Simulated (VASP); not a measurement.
# SiB6 (Pm-3m) in VASP: a series of runs

The runs below take SiB6 through single point, relaxation of cell and atoms, with PBE.

All numbers are computed with VASP 6.6.1; they aren't measurements. Logs are shortened: lines on timing, memory, paths and dates and some standing lists are left out, and cuts for length are marked.

**1. The cell of the first run**

The structure is cubic, space group Pm-3m (No. 221). The conventional cell has a = 5.478 Å, b = 5.478 Å, c = 5.478 Å, α = 90.00°, β = 90.00°, γ = 90.00°. Si (site symmetry m-3m) has 6 B at 1.93 Å within 2.6 Å. Within 2.1 Å of B (site symmetry 4mm) lie 1 B at 1.61 Å and 1 Si at 1.93 Å.

The cell was generated, and may not be a known phase.

**2. Single point, PBE**

INCAR

```
PREC = Accurate ; ENCUT = 500
EDIFF = 1E-6 ; ISMEAR = 0
SIGMA = 0.2 ; LREAL = False
LASPH = True ; NELM = 120
ALGO = Normal ; ISIF = 2
LWAVE = False ; LCHARG = False
GGA = PE ; NBANDS = 20
GGA_COMPAT = False
```

KPOINTS

```
Automatic mesh
0
Gamma
  4 4 4
```

POSCAR

```
SiB6
1.0
    5.4779839793      0.0000000000      0.0000000000
    0.0000000000      5.4779839793      0.0000000000
    0.0000000000      0.0000000000      5.4779839793
Si B
1 6
Direct
    0.5000000000      0.5000000000      0.5000000000
    0.1468937653      0.5000000000      0.5000000000
    0.8531062347      0.5000000000      0.5000000000
    0.5000000000      0.1468937653      0.5000000000
    0.5000000000      0.8531062347      0.5000000000
    0.5000000000      0.5000000000      0.1468937653
    0.5000000000      0.5000000000      0.8531062347
```

Potentials or basis: VASP PAW PBE potentials, release 64 (Si, B).

Started as:

```
> cat potpaw_PBE.64/Si/POTCAR potpaw_PBE.64/B/POTCAR > POTCAR
> mpirun -np 1 vasp_std > vasp.out
```

OUTCAR:

```text
PREC = Accurate
   ENCUT = 500
   EDIFF = 1E-6
   ISMEAR = 0
   LREAL = False
   LASPH = True
   NELM = 120
   ISIF = 2
   GGA = PE

 ion  position               nearest neighbor table
   1  0.500  0.500  0.500-   2 1.93   3 1.93   4 1.93   5 1.93   6 1.93   7 1.93
   2  0.147  0.500  0.500-   3 1.61   1 1.93
   3  0.853  0.500  0.500-   2 1.61   1 1.93
   4  0.500  0.147  0.500-   5 1.61   1 1.93
   5  0.500  0.853  0.500-   4 1.61   1 1.93
   6  0.500  0.500  0.147-   7 1.61   1 1.93
   7  0.500  0.500  0.853-   6 1.61   1 1.93

  LATTYP: Found a simple cubic cell.
 ALAT       =     5.4779839793

  Lattice vectors:

 A1 = (   5.4779839793,   0.0000000000,   0.0000000000)
 A2 = (   0.0000000000,   5.4779839793,   0.0000000000)
 A3 = (   0.0000000000,   0.0000000000,   5.4779839793)

Analysis of symmetry for initial positions (statically):
=====================================================================
 Subroutine PRICEL returns:
 Original cell was already a primitive cell.

 Routine SETGRP: Setting up the symmetry group for a
 simple cubic supercell.

 Subroutine GETGRP returns: Found 48 space group operations
 (whereof 48 operations were pure point group operations)
 out of a pool of 48 trial point group operations.

The static configuration has the point symmetry O_h .

Analysis of symmetry for dynamics (positions and initial velocities):
=====================================================================
 Subroutine PRICEL returns:
 Original cell was already a primitive cell.

 Routine SETGRP: Setting up the symmetry group for a
 simple cubic supercell.

 Subroutine GETGRP returns: Found 48 space group operations
 (whereof 48 operations were pure point group operations)
 out of a pool of 48 trial point group operations.

The dynamic configuration has the point symmetry O_h .

 Subroutine INISYM returns: Found 48 space group operations
 (whereof 48 operations are pure point group operations),
 and found     1 'primitive' translations

----------------------------------------------------------------------------------------

                                     Primitive cell

  volume of cell :     164.3850

  direct lattice vectors                    reciprocal lattice vectors
     5.477983979  0.000000000  0.000000000     0.182548909  0.000000000  0.000000000
     0.000000000  5.477983979  0.000000000     0.000000000  0.182548909  0.000000000
     0.000000000  0.000000000  5.477983979     0.000000000  0.000000000  0.182548909

  length of vectors
     5.477983979  5.477983979  5.477983979     0.182548909  0.182548909  0.182548909

  position of ions in fractional coordinates (direct lattice)
     0.500000000  0.500000000  0.500000000
     0.146893765  0.500000000  0.500000000
     0.853106235  0.500000000  0.500000000
     0.500000000  0.146893765  0.500000000
     0.500000000  0.853106235  0.500000000
     0.500000000  0.500000000  0.146893765
     0.500000000  0.500000000  0.853106235

  ion indices of the primitive-cell ions
   primitive index   ion index
                 1           1
                 2           2
                 3           3
                 4           4
                 5           5
                 6           6
                 7           7

----------------------------------------------------------------------------------------

 KPOINTS: Automatic mesh

Automatic generation of k-mesh.
 Grid dimensions read from file:
 generate k-points for:    4    4    4

 Generating k-lattice:

  Cartesian coordinates                     Fractional coordinates (reciprocal lattice)
     0.045637227  0.000000000  0.000000000     0.250000000  0.000000000  0.000000000
     0.000000000  0.045637227  0.000000000     0.000000000  0.250000000  0.000000000
     0.000000000  0.000000000  0.045637227     0.000000000  0.000000000  0.250000000

  Length of vectors
     0.045637227  0.045637227  0.045637227

  Shift w.r.t. Gamma in fractional coordinates (k-lattice)
     0.000000000  0.000000000  0.000000000

 Subroutine IBZKPT returns following result:
 ===========================================

 Found     10 irreducible k-points:

 Following reciprocal coordinates:
            Coordinates               Weight
  0.000000  0.000000  0.000000      1.000000
  0.250000  0.000000  0.000000      6.000000
  0.500000  0.000000  0.000000      3.000000
  0.250000  0.250000  0.000000     12.000000
  0.500000  0.250000  0.000000     12.000000
  0.500000  0.500000  0.000000      3.000000
  0.250000  0.250000  0.250000      8.000000
  0.500000  0.250000  0.250000     12.000000
  0.500000  0.500000  0.250000      6.000000
  0.500000  0.500000  0.500000      1.000000
   k-points           NKPTS =     10   k-points in BZ     NKDIM =     10   number of bands    NBANDS=     20
   number of dos      NEDOS =    301   number of ions     NIONS =      7
   total plane-waves  NPLWV =  64000
   dimension x,y,z NGX =    40 NGY =   40 NGZ =   40
   dimension x,y,z NGXF=    80 NGYF=   80 NGZF=   80
   ions per type =               1   6
   NGX,Y,Z   is equivalent  to a cutoff of  12.14, 12.14, 12.14 a.u.
   NGXF,Y,Z  is equivalent  to a cutoff of  24.28, 24.28, 24.28 a.u.
 SYSTEM =  unknown system
   PREC   = accura    normal or accurate (medium, high low for compatibility)
   ISTART =      0    job   : 0-new  1-cont  2-samecut
   ICHARG =      2    charge: 1-file 2-atom 10-const
   ISPIN  =      1    spin polarized calculation?
   LNONCOLLINEAR =      F non collinear calculations
   LSORBIT =      F    spin-orbit coupling
   LASPH  =      T    aspherical Exc in radial PAW
   ENCUT  =  500.0 eV  36.75 Ry    6.06 a.u.   9.99  9.99  9.99*2*pi/ulx,y,z
   NELM   =    120;   NELMIN=  2; NELMDL= -5     # of ELM steps
   EDIFF  = 0.1E-05   stopping-criterion for ELM
   LREAL  =      F    real-space projection
   EDIFFG = 0.1E-04   stopping-criterion for IOM
   NSW    =      0    number of steps for IOM
   IBRION =     -1    ionic relax: 0-MD 1-quasi-New 2-CG
   NFREE  =      0    steps in history (QN), initial steepest desc. (CG)
   ISIF   =      2    stress and relaxation
   ISYM   =      2    0-nonsym 1-usesym 2-fastsym
   POTIM  = 0.5000    time-step for ionic-motion
   TEBEG  =    0.0;   TEEND  =   0.0 temperature during run
   PSTRESS=    0.0 pullay stress
   NELECT =      22.0000    total number of electrons
   NUPDOWN=      -1.0000    fix difference up-down
   EMIN   =  10.00;   EMAX   =-10.00  energy-range for DOS
   EFERMI =   0.00;   METHOD = LEGACY
   ISMEAR =     0;   SIGMA  =   0.20  broadening in eV -4-tet -1-fermi 0-gaus
   EFERMI_NEDOS =   21; number of points for ismear=-14 and -15
   IALGO  =     38    algorithm
   IMIX   =      4    mixing-type and parameters
     AMIX     =   0.40;   BMIX     =  1.00
     AMIX_MAG =   1.60;   BMIX_MAG =  1.00
  volume/ion in A,a.u.               =      23.48       158.47
  Fermi-wavevector in a.u.,A,eV,Ry     =   0.837391  1.582440  9.540728  0.701224
  Thomas-Fermi vector in A             =   1.951273
   LORBIT       =      0    0 simple, 1 ext, 2 COOP (PROOUT), +10 PAW based schemes
   GGA     = PE    functional components
   LHFCALC =     F    Hartree Fock is set to
   AEXX    =    0.0000 exact exchange contribution
   IVDW    =     0    specifies the selected vdW correction
   LEPSILON=     F    determine dielectric tensor
   LRPA    =     F    only Hartree local field effects (RPA)
 non-spin polarized calculation
 Gauss-broadening in eV      SIGMA  =   0.20
  energy-cutoff  :      500.00
  volume of cell :      164.39
 maximum number of plane-waves:      4224
 NGX is ok and might be reduce to    40

 number of electron      21.9999996 magnetization

 Free energy of the ion-electron system (eV)
  ---------------------------------------------------
  ext. energy  EPLUGINS =         0.00000000
  ---------------------------------------------------
  free energy    TOTEN  =       -30.96565544 eV

  energy without entropy =      -30.88490921  energy(sigma->0) =      -30.92528232

 E-fermi :  -0.6151     XC(G=0):  -6.5414

 val. band max:       -0.6745024639   @ k =   0.5000   0.2500   0.2500
 cond. band min:      -0.5497916416   @ k =   0.5000   0.5000   0.0000
 fundamental gap:      0.1247108223
 Fermi energy:        -0.6151252913

 k-point     1 :       0.0000    0.0000    0.0000
  band No.  band energies     occupation
      1     -12.1051      2.00000
      2      -7.9167      2.00000
      3      -7.9167      2.00000
      4      -7.0214      2.00000
      5      -6.7439      2.00000
      6      -6.7439      2.00000
[... 12 lines left out ...]
     19       3.5505      0.00000
     20       7.2716      0.00000

 k-point     2 :       0.2500    0.0000    0.0000
  band No.  band energies     occupation
      1     -12.0294      2.00000
      2      -8.5298      2.00000
      3      -7.9101      2.00000
      4      -7.2953      2.00000
      5      -6.6926      2.00000
      6      -6.6926      2.00000
[... 12 lines left out ...]
     19       4.0150      0.00000
     20       6.3866      0.00000

 k-point     3 :       0.5000    0.0000    0.0000
  band No.  band energies     occupation
      1     -11.9445      2.00000
      2      -8.9587      2.00000
      3      -7.9035      2.00000
      4      -7.3145      2.00000
      5      -6.6381      2.00000
      6      -6.6381      2.00000
[... 12 lines left out ...]
     19       4.7211      0.00000
     20       4.7234      0.00000

 k-point     4 :       0.2500    0.2500    0.0000
  band No.  band energies     occupation
      1     -11.9516      2.00000
      2      -8.5621      2.00000
      3      -8.4333      2.00000
      4      -7.5617      2.00000
      5      -6.6404      2.00000
      6      -5.6359      2.00000
[... 107 lines left out ...]
 k-point     9 :       0.5000    0.5000    0.2500
  band No.  band energies     occupation
      1     -11.6851      2.00000
      2      -8.8926      2.00000
      3      -8.8926      2.00000
      4      -8.3985      2.00000
      5      -5.4236      2.00000
      6      -4.5547      2.00000
[... 12 lines left out ...]
     19       4.6133      0.00000
     20       4.6286      0.00000

 k-point    10 :       0.5000    0.5000    0.5000
  band No.  band energies     occupation
      1     -11.5846      2.00000
      2      -8.8706      2.00000
      3      -8.8706      2.00000
      4      -8.8706      2.00000
      5      -4.4932      2.00000
      6      -4.4931      2.00000
[... 12 lines left out ...]
     19       4.5406      0.00000
     20       4.7224      0.00000

------------------------ aborting loop because EDIFF is reached ----------------------------------------

  FORCE on cell =-STRESS in cart. coord.  units (eV):
  Direction    XX          YY          ZZ          XY          YZ          ZX
  --------------------------------------------------------------------------------------
  -------------------------------------------------------------------------------------
  Total        0.0966597      0.0966597      0.0966597     -0.0000000      0.0000000     -0.0000000
  in kB        0.9420934      0.9420934      0.9420934     -0.0000000      0.0000000     -0.0000000
  external PRESSURE =       0.9420934 kB  Pullay stress =       0.0000000 kB

 VOLUME and BASIS-vectors are now :
 -----------------------------------------------------------------------------
  energy-cutoff  :      500.00
  volume of cell :      164.39
      direct lattice vectors                 reciprocal lattice vectors
     5.477983979  0.000000000  0.000000000     0.182548909  0.000000000  0.000000000
     0.000000000  5.477983979  0.000000000     0.000000000  0.182548909  0.000000000
     0.000000000  0.000000000  5.477983979     0.000000000  0.000000000  0.182548909

 POSITION                                       TOTAL-FORCE (eV/Angst)
 -----------------------------------------------------------------------------------
      2.73899      2.73899      2.73899         0.000000     -0.000000      0.000000
      0.80468      2.73899      2.73899         0.004024     -0.000000      0.000000
      4.67330      2.73899      2.73899        -0.004024     -0.000000     -0.000000
      2.73899      0.80468      2.73899         0.000000      0.004024      0.000000
      2.73899      4.67330      2.73899        -0.000000     -0.004024     -0.000000
      2.73899      2.73899      0.80468         0.000000     -0.000000      0.004024
      2.73899      2.73899      4.67330        -0.000000     -0.000000     -0.004024
 -----------------------------------------------------------------------------------
    total drift:                                0.000000     -0.000000      0.000000

  FREE ENERGIE OF THE ION-ELECTRON SYSTEM (eV)
  ---------------------------------------------------
  free  energy   TOTEN  =       -30.9656554396 eV

  energy  without entropy=      -30.8849092074  energy(sigma->0) =      -30.92528232
```

Wall time 24 s (1 thread of Intel Xeon (Emerald Rapids), shared host); peak memory 0.24 GiB.

Results:

```yaml
Free_energy: -30.9657 eV
Pressure: 0.1 GPa
Largest_force: 0.004 eV/Å
Band_gap_on_the_k_mesh: zero (bands 11 and 12 overlap by 1.80 eV)
```

Forces on the atoms (eV/Å):
```
Si   0.000  0.000  0.000
B    0.004  0.000  0.000
B   -0.004  0.000  0.000
B    0.000  0.004  0.000
B    0.000 -0.004  0.000
B    0.000  0.000  0.004
B    0.000  0.000 -0.004
```

Levels at points of the mesh, in eV from the Fermi level:
| k point | band 8 | band 9 | band 10 | band 11 | band 12 | band 13 | band 14 | band 15 |
| --- | --- | --- | --- | --- | --- | --- | --- | --- |
| (0.00, 0.00, 0.00) | 0.34 | 0.34 | 0.34 | 0.75 | 0.75 | 0.75 | 0.77 | 0.77 |
| (0.50, 0.00, 0.00) | -1.19 | -1.19 | -0.55 | 0.14 | 0.57 | 0.57 | 0.60 | 0.79 |
| (0.50, 0.50, 0.00) | -2.27 | -1.16 | -1.16 | -1.06 | 0.07 | 0.41 | 0.41 | 1.73 |
| (0.50, 0.50, 0.50) | -2.23 | -2.23 | -2.23 | -1.04 | -1.04 | 1.74 | 1.74 | 1.74 |

(Part 1 of 2 ends here.)

The gap in the log of VASP goes by the Fermi energy; the results here count the filled bands.